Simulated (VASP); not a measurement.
# AlN in VASP: notebook

AlN is run at these levels: LDA; tasks: single point.

All numbers are computed with VASP 6.6.1; they aren't measurements. Logs are shortened: lines on timing, memory, paths and dates and some standing lists are left out, and cuts for length are marked.

### Step 1. The cell of the first run

The cell holds a slab with vacuum, 2 atoms: a = 3.046 Å, b = 3.046 Å, c = 28.000 Å, α = 90.00°, β = 90.00°, γ = 120.00°.

### Step 2. Single point, LDA

The input, INCAR:

```
PREC     = Accurate       # precision mode
ENCUT    = 520            # plane-wave cutoff, eV
EDIFF    = 1E-6           # SCF threshold, eV
ISMEAR   = 0              # smearing method
SIGMA    = 0.02           # smearing width, eV
LREAL    = F              # projectors in reciprocal space
LASPH    = T              # aspherical terms in the spheres
NELM     = 120            # most SCF steps
ALGO     = Normal         # electronic algorithm
ISIF     = 2              # what is computed and relaxed
LWAVE    = F              # write WAVECAR
LCHARG   = F              # write CHGCAR
LDIPOL   = T            
IDIPOL   = 3            
DIPOL    = 0.5 0.5 0.500
NBANDS   = 11             # bands
GGA_COMPAT= F            
NELMDL   = -8
```

The input, KPOINTS:

```
Automatic mesh
0
Gamma
  9 9 1
```

The input, POSCAR:

```
AlN
1.0
    3.0460000000      0.0000000000      0.0000000000
   -1.5230000000      2.6379133799      0.0000000000
    0.0000000000      0.0000000000     28.0000000000
Al N
1 1
Direct
    0.3333333333      0.6666666667      0.5153035714
    0.6666666667      0.3333333333      0.4846964286
```

Potentials or basis: VASP PAW LDA potentials, release 64 (Al, N).

Command:

```bash
$ cat potpaw_LDA.64/Al/POTCAR potpaw_LDA.64/N/POTCAR > POTCAR
$ mpirun -np 1 vasp_std > vasp.out
```

OUTCAR:

```text
PREC = Accurate
   ENCUT = 520
   EDIFF = 1E-6
   ISMEAR = 0
   LREAL = F
   LASPH = T
   NELM = 120
   ISIF = 2
   NELMDL = -8

 ion  position               nearest neighbor table
   1  0.333  0.667  0.515-   2 1.96   2 1.96   2 1.96
   2  0.667  0.333  0.485-   1 1.96   1 1.96   1 1.96

  LATTYP: Found a hexagonal cell.
 ALAT       =     3.0460000000
 C/A-ratio  =     9.1923834537

  Lattice vectors:

 A1 = (   3.0460000000,   0.0000000000,   0.0000000000)
 A2 = (  -1.5230000000,   2.6379133799,   0.0000000000)
 A3 = (   0.0000000000,   0.0000000000,  28.0000000000)

Analysis of symmetry for initial positions (statically):
=====================================================================
 Subroutine PRICEL returns:
 Original cell was already a primitive cell.

 Routine SETGRP: Setting up the symmetry group for a
 hexagonal supercell.

 Subroutine GETGRP returns: Found  6 space group operations
 (whereof  6 operations were pure point group operations)
 out of a pool of 24 trial point group operations.

The static configuration has the point symmetry C_3v.

Analysis of symmetry for dynamics (positions and initial velocities):
=====================================================================
 Subroutine PRICEL returns:
 Original cell was already a primitive cell.

 Routine SETGRP: Setting up the symmetry group for a
 hexagonal supercell.

 Subroutine GETGRP returns: Found  6 space group operations
 (whereof  6 operations were pure point group operations)
 out of a pool of 24 trial point group operations.

The dynamic configuration has the point symmetry C_3v.

 Subroutine INISYM returns: Found  6 space group operations
 (whereof  6 operations are pure point group operations),
 and found     1 'primitive' translations

----------------------------------------------------------------------------------------

                                     Primitive cell

  volume of cell :     224.9824

  direct lattice vectors                    reciprocal lattice vectors
     3.046000000  0.000000000  0.000000000     0.328299409  0.189543752  0.000000000
    -1.523000000  2.637913380  0.000000000     0.000000000  0.379087504  0.000000000
     0.000000000  0.000000000 28.000000000     0.000000000  0.000000000  0.035714286

  length of vectors
     3.046000000  3.046000000 28.000000000     0.379087504  0.379087504  0.035714286

  position of ions in fractional coordinates (direct lattice)
     0.333333333  0.666666667  0.515303571
     0.666666667  0.333333333  0.484696429

  ion indices of the primitive-cell ions
   primitive index   ion index
                 1           1
                 2           2

----------------------------------------------------------------------------------------

 KPOINTS: Automatic mesh

Automatic generation of k-mesh.
 Grid dimensions read from file:
 generate k-points for:    9    9    1

 Generating k-lattice:

  Cartesian coordinates                     Fractional coordinates (reciprocal lattice)
     0.036477712  0.021060417  0.000000000     0.111111111 -0.000000000  0.000000000
     0.000000000  0.042120834  0.000000000     0.000000000  0.111111111  0.000000000
     0.000000000  0.000000000  0.035714286     0.000000000  0.000000000  1.000000000

  Length of vectors
     0.042120834  0.042120834  0.035714286

  Shift w.r.t. Gamma in fractional coordinates (k-lattice)
     0.000000000  0.000000000  0.000000000

 Subroutine IBZKPT returns following result:
 ===========================================

 Found     12 irreducible k-points:

 Following reciprocal coordinates:
            Coordinates               Weight
  0.000000  0.000000  0.000000      1.000000
  0.111111  0.000000  0.000000      6.000000
  0.222222  0.000000  0.000000      6.000000
  0.333333  0.000000  0.000000      6.000000
  0.444444  0.000000  0.000000      6.000000
  0.111111  0.111111  0.000000      6.000000
  0.222222  0.111111  0.000000     12.000000
  0.333333  0.111111  0.000000     12.000000
  0.444444  0.111111  0.000000      6.000000
  0.222222  0.222222  0.000000      6.000000
  0.333333  0.222222  0.000000     12.000000
  0.333333  0.333333  0.000000      2.000000
   k-points           NKPTS =     12   k-points in BZ     NKDIM =     12   number of bands    NBANDS=     11
   number of dos      NEDOS =    301   number of ions     NIONS =      2
   total plane-waves  NPLWV = 120960
   dimension x,y,z NGX =    24 NGY =   24 NGZ =  210
   dimension x,y,z NGXF=    48 NGYF=   48 NGZF=  420
   ions per type =               1   1
   NGX,Y,Z   is equivalent  to a cutoff of  13.10, 13.10, 12.47 a.u.
   NGXF,Y,Z  is equivalent  to a cutoff of  26.20, 26.20, 24.94 a.u.
 SYSTEM =  unknown system
   PREC   = accura    normal or accurate (medium, high low for compatibility)
   ISTART =      0    job   : 0-new  1-cont  2-samecut
   ICHARG =      2    charge: 1-file 2-atom 10-const
   ISPIN  =      1    spin polarized calculation?
   LNONCOLLINEAR =      F non collinear calculations
   LSORBIT =      F    spin-orbit coupling
   LASPH  =      T    aspherical Exc in radial PAW
   ENCUT  =  520.0 eV  38.22 Ry    6.18 a.u.   5.66  5.66 52.06*2*pi/ulx,y,z
   NELM   =    120;   NELMIN=  2; NELMDL= -8     # of ELM steps
   EDIFF  = 0.1E-05   stopping-criterion for ELM
   LREAL  =      F    real-space projection
   EDIFFG = 0.1E-04   stopping-criterion for IOM
   NSW    =      0    number of steps for IOM
   IBRION =     -1    ionic relax: 0-MD 1-quasi-New 2-CG
   NFREE  =      0    steps in history (QN), initial steepest desc. (CG)
   ISIF   =      2    stress and relaxation
   ISYM   =      2    0-nonsym 1-usesym 2-fastsym
   POTIM  = 0.5000    time-step for ionic-motion
   TEBEG  =    0.0;   TEEND  =   0.0 temperature during run
   PSTRESS=    0.0 pullay stress
   NELECT =       8.0000    total number of electrons
   NUPDOWN=      -1.0000    fix difference up-down
   EMIN   =  10.00;   EMAX   =-10.00  energy-range for DOS
   EFERMI =   0.00;   METHOD = LEGACY
   ISMEAR =     0;   SIGMA  =   0.02  broadening in eV -4-tet -1-fermi 0-gaus
   EFERMI_NEDOS =   21; number of points for ismear=-14 and -15
   IALGO  =     38    algorithm
   IMIX   =      4    mixing-type and parameters
     AMIX     =   0.40;   BMIX     =  1.00
     AMIX_MAG =   1.60;   BMIX_MAG =  1.00
  volume/ion in A,a.u.               =     112.49       759.13
  Fermi-wavevector in a.u.,A,eV,Ry     =   0.538338  1.017312  3.943080  0.289808
  Thomas-Fermi vector in A             =   1.564522
   LORBIT       =      0    0 simple, 1 ext, 2 COOP (PROOUT), +10 PAW based schemes
   GGA     = CA    functional components
   LHFCALC =     F    Hartree Fock is set to
   AEXX    =    0.0000 exact exchange contribution
   IVDW    =     0    specifies the selected vdW correction
   LEPSILON=     F    determine dielectric tensor
   LRPA    =     F    only Hartree local field effects (RPA)
 non-spin polarized calculation
 Gauss-broadening in eV      SIGMA  =   0.02
  energy-cutoff  :      520.00
  volume of cell :      224.98
 maximum number of plane-waves:      6099
 NGX is ok and might be reduce to    24
   NGX = 11   NGY = 11   NGZ =105

 number of electron       7.9999999 magnetization

 dipolmoment           0.000000      0.000000     -0.191343 electrons x Angstroem

 Free energy of the ion-electron system (eV)
  ---------------------------------------------------
  ext. energy  EPLUGINS =         0.00000000
  ---------------------------------------------------
  free energy    TOTEN  =       -12.80098268 eV

  energy without entropy =      -12.80069017  energy(sigma->0) =      -12.80083643

 E-fermi :  -4.1469     XC(G=0):  -1.7235

 val. band max:       -4.1471870382   @ k =   0.0000   0.0000   0.0000
 cond. band min:      -3.9139561695   @ k =   0.1111   0.0000   0.0000
 fundamental gap:      0.2332308687
 Fermi energy:        -4.1469040981

 k-point     1 :       0.0000    0.0000    0.0000
  band No.  band energies     occupation
      1     -18.0195      2.00000
      2      -8.6934      2.00000
      3      -4.1772      1.96804
      4      -4.1472      1.01600
      5      -4.1472      1.01596
      6      -1.2360      0.00000
      7      -0.5989      0.00000
      8       0.3143      0.00000
      9       1.5282      0.00000
     10       2.6845      0.00000
     11       3.1776      0.00000

 k-point     2 :       0.1111    0.0000    0.0000
  band No.  band energies     occupation
      1     -17.8748      2.00000
      2      -8.5087      2.00000
      3      -4.9082      2.00000
      4      -4.2746      2.00000
      5      -3.9140      0.00000
      6      -0.9617      0.00000
      7      -0.3269      0.00000
      8       0.5962      0.00000
      9       1.8347      0.00000
     10       3.0156      0.00000
     11       3.4206      0.00000

 k-point     3 :       0.2222    0.0000    0.0000
  band No.  band energies     occupation
      1     -17.4748      2.00000
      2      -8.0495      2.00000
      3      -6.1827      2.00000
      4      -4.5748      2.00000
      5      -3.5159      0.00000
      6      -0.1966      0.00000
      7       0.4603      0.00000
      8       1.3799      0.00000
      9       2.6093      0.00000
     10       3.1628      0.00000
     11       4.0189      0.00000
[... 99 lines left out ...]
 k-point    11 :       0.3333    0.2222    0.0000
  band No.  band energies     occupation
      1     -16.3573      2.00000
      2      -8.4252      2.00000
      3      -6.6990      2.00000
      4      -5.5205      2.00000
      5      -2.2549      0.00000
      6      -0.1291      0.00000
      7       2.1482      0.00000
      8       3.6736      0.00000
      9       4.4000      0.00000
     10       5.2237      0.00000
     11       5.7411      0.00000

 k-point    12 :       0.3333    0.3333    0.0000
  band No.  band energies     occupation
      1     -16.2428      2.00000
      2      -7.9027      2.00000
      3      -7.6625      2.00000
      4      -5.2990      2.00000
      5      -1.7556      0.00000
      6      -0.5413      0.00000
      7       1.5151      0.00000
      8       5.3127      0.00000
      9       5.5073      0.00000
     10       5.8927      0.00000
     11       6.4338      0.00000

------------------------ aborting loop because EDIFF is reached ----------------------------------------

 vacuum level on the upper side and lower side of the slab       (xc-potential included)        -2.123         2.106

  FORCE on cell =-STRESS in cart. coord.  units (eV):
  Direction    XX          YY          ZZ          XY          YZ          ZX
  --------------------------------------------------------------------------------------
  -------------------------------------------------------------------------------------
  Total       -1.2416894     -1.2416894     -4.7265494      0.0000000      0.0000000      0.0000000
  in kB       -8.8425006     -8.8425006    -33.6593964      0.0000000      0.0000000      0.0000000
  external PRESSURE =     -17.1147992 kB  Pullay stress =       0.0000000 kB

 VOLUME and BASIS-vectors are now :
 -----------------------------------------------------------------------------
  energy-cutoff  :      520.00
  volume of cell :      224.98
      direct lattice vectors                 reciprocal lattice vectors
     3.046000000  0.000000000  0.000000000     0.328299409  0.189543752  0.000000000
    -1.523000000  2.637913380  0.000000000     0.000000000  0.379087504  0.000000000
     0.000000000  0.000000000 28.000000000     0.000000000  0.000000000  0.035714286

 POSITION                                       TOTAL-FORCE (eV/Angst)
 -----------------------------------------------------------------------------------
     -0.00000      1.75861     14.42850         0.000000     -0.000000     -5.517377
      1.52300      0.87930     13.57150        -0.000000      0.000000      5.517377
 -----------------------------------------------------------------------------------
    total drift:                               -0.000000      0.000000      0.000114

  FREE ENERGIE OF THE ION-ELECTRON SYSTEM (eV)
  ---------------------------------------------------
  free  energy   TOTEN  =       -12.8009826840 eV

  energy  without entropy=      -12.8006901664  energy(sigma->0) =      -12.80083643

 vacuum level on the upper side and lower side of the slab        -1.032         3.281
```

It took 29 s on 1 thread of Intel Xeon 8481C, shared host; peak memory 0.26 GiB.

What came out:

| Item | Value |
| --- | --- |
| Free energy | -12.8010 eV |
| Largest force | 5.517 eV/Å |
| Band gap on the k mesh | zero (filled and empty bands touch) |

Forces on the atoms (eV/Å):
```
Al   0.000  0.000 -5.517
N    0.000  0.000  5.517
```

Levels at points of the mesh, in eV from the Fermi level:
| k point | band 2 | band 3 | band 4 | band 5 | band 6 | band 7 |
| --- | --- | --- | --- | --- | --- | --- |
| (0.00, 0.00, 0.00) | -4.55 | -0.03 | 0.00 | 0.00 | 2.91 | 3.55 |

### Step 3. Single point, LDA

This run uses another cell than the first one.

The input, INCAR:

```
SYSTEM = AlN
ALGO     = Normal         ! electronic algorithm
DIPOL    = 0.5 0.5 0.500
EDIFF    = 1E-6           ! SCF threshold, eV
ENCUT    = 520            ! plane-wave cutoff, eV
GGA      = CA             ! functional
GGA_COMPAT= .False.      
IDIPOL   = 3            
ISIF     = 2              ! what is computed and relaxed
ISMEAR   = 0              ! smearing method
LASPH    = .True.         ! aspherical terms in the spheres
LCHARG   = .False.        ! write CHGCAR
LDIPOL   = .True.       
LREAL    = .False.        ! projectors in reciprocal space
LWAVE    = .False.        ! write WAVECAR
NBANDS   = 11             ! bands
NELM     = 120            ! most SCF steps
NELMDL   = -8           
PREC     = Accurate       ! precision mode
SIGMA    = 0.02           ! smearing width, eV
```

The input, KPOINTS:

```
k-points
0
Gamma
  9 9 1
  0 0 0
```

The input, POSCAR:

```
AlN
1.0
    2.8970000000      0.0000000000      0.0000000000
   -1.4485000000      2.5088755947      0.0000000000
    0.0000000000      0.0000000000     28.0000000000
Al N
1 1
Direct
    0.3333333333      0.6666666667      0.5101964286
    0.6666666667      0.3333333333      0.4898035714
```

Potentials or basis: VASP PAW LDA potentials, release 64 (Al, N).

Command:

```bash
$ cat potpaw_LDA.64/Al/POTCAR potpaw_LDA.64/N/POTCAR > POTCAR
$ mpirun -np 1 vasp_std > vasp.out
```

It took 46 s on 1 thread of Intel Xeon 8481C, shared host; peak memory 0.26 GiB.

Results (log left out):

```
Free energy            : -13.8770 eV
Largest force          : 2.786 eV/Å
Band gap on the k mesh : 0.97 eV
```

Forces in eV/Å, atoms in the order of the input:
```
Al   0.000  0.000 -2.786
N    0.000  0.000  2.786
```

Levels at points of the mesh, in eV from the valence-band top:
| k point | band 1 | band 2 | band 3 | band 4 | band 5 | band 6 | band 7 | band 8 | band 9 |
| --- | --- | --- | --- | --- | --- | --- | --- | --- | --- |
| (0.00, 0.00, 0.00) | -14.29 | -3.77 | 0.00 | 0.00 | 0.97 | 3.65 | 4.17 | 5.14 | 6.39 |

### Step 4. Single point, LDA

This run uses another cell than the first one.

The input, INCAR:

```
SYSTEM = AlN
  ALGO = Normal
  DIPOL = 0.5 0.5 0.500
  EDIFF = 1E-6
  ENCUT = 520
  GGA_COMPAT = .False.
  IDIPOL = 3
  ISIF = 2
  ISMEAR = 0
  LASPH = .True.
  LCHARG = .True.
  LDIPOL = .True.
  LELF = .True.
  LREAL = .False.
  LVACPOTAV = .True.
  LVHAR = .True.
  LWAVE = .False.
  NBANDS = 11
  NELM = 120
  NELMDL = -8
  PREC = Accurate
  SIGMA = 0.02
```

KPOINTS is that of step 3.

The input, POSCAR:

```
AlN
1.0
    3.2450000000      0.0000000000      0.0000000000
   -1.6225000000      2.8102524353      0.0000000000
    0.0000000000      0.0000000000     28.0000000000
Al N
1 1
Direct
    0.3333333333      0.6666666667      0.5025535714
    0.6666666667      0.3333333333      0.4974464286
```

Command:

```bash
$ cat potpaw_LDA.64/Al/POTCAR potpaw_LDA.64/N/POTCAR > POTCAR
$ mpirun -np 1 vasp_std > vasp.out
```

Run time: 70 s. Hardware: 1 thread of Intel Xeon (Emerald Rapids), shared host; peak memory 0.26 GiB.

It converged, with:

```
Free energy            : -14.8126 eV
Largest force          : 0.984 eV/Å
Band gap on the k mesh : 2.40 eV (least direct gap 3.19 eV)
```

Forces in eV/Å, atoms in the order of the input:
```
Al   0.000  0.000 -0.984
N    0.000  0.000  0.984
```

Levels at points of the mesh, in eV from the valence-band top:
```tsv
k point	band 2	band 3	band 4	band 5	band 6	band 7
(0.00, 0.00, 0.00)	-2.12	-0.79	-0.79	2.40	4.89	5.36
```

### Step 5. Single point, LDA

This run uses another cell than the first one.

The input, INCAR:

```
SYSTEM = AlN
ALGO = Normal
DIPOL = 0.5 0.5 0.500
EDIFF = 1E-6
ENCUT = 520
GGA_COMPAT = .False.
IDIPOL = 3
ISIF = 2
ISMEAR = 0
LASPH = .True.
LCHARG = .True.
LDIPOL = .True.
LELF = .True.
LREAL = .False.
LVACPOTAV = .True.
LVHAR = .True.
LWAVE = .False.
NBANDS = 11
NELM = 120
NELMDL = -8
PREC = Accurate
SIGMA = 0.02
```

KPOINTS is that of step 4.

The input, POSCAR:

```
AlN
1.0
    3.0960000000      0.0000000000      0.0000000000
   -1.5480000000      2.6812146501      0.0000000000
    0.0000000000      0.0000000000     28.0000000000
Al N
1 1
Direct
    0.3333333333      0.6666666667      0.5178571429
    0.6666666667      0.3333333333      0.4821428571
```

Command:

```bash
$ cat potpaw_LDA.64/Al/POTCAR potpaw_LDA.64/N/POTCAR > POTCAR
$ mpirun -np 1 vasp_std > vasp.out
```

Wall time 46 s (1 thread of Intel Xeon 8481C, shared host); peak memory 0.26 GiB.

The run converged. Its results:

```yaml
Free_energy: -11.9005 eV
Largest_force: 5.932 eV/Å
Band_gap_on_the_k_mesh: zero (bands 4 and 5 overlap by 0.12 eV)
```

Forces on the atoms (eV/Å):
```
Al   0.000  0.000 -5.932
N    0.000  0.000  5.932
```

Levels at points of the mesh, in eV from the Fermi level:
| k point | band 1 | band 2 | band 3 | band 4 | band 5 | band 6 | band 7 | band 8 |
| --- | --- | --- | --- | --- | --- | --- | --- | --- |
| (0.00, 0.00, 0.00) | -13.60 | -4.82 | -0.25 | 0.12 | 0.12 | 2.97 | 3.80 | 4.63 |

(Part 1 of 2 ends here.)

The gap in the log of VASP goes by the Fermi energy; the results here count the filled bands.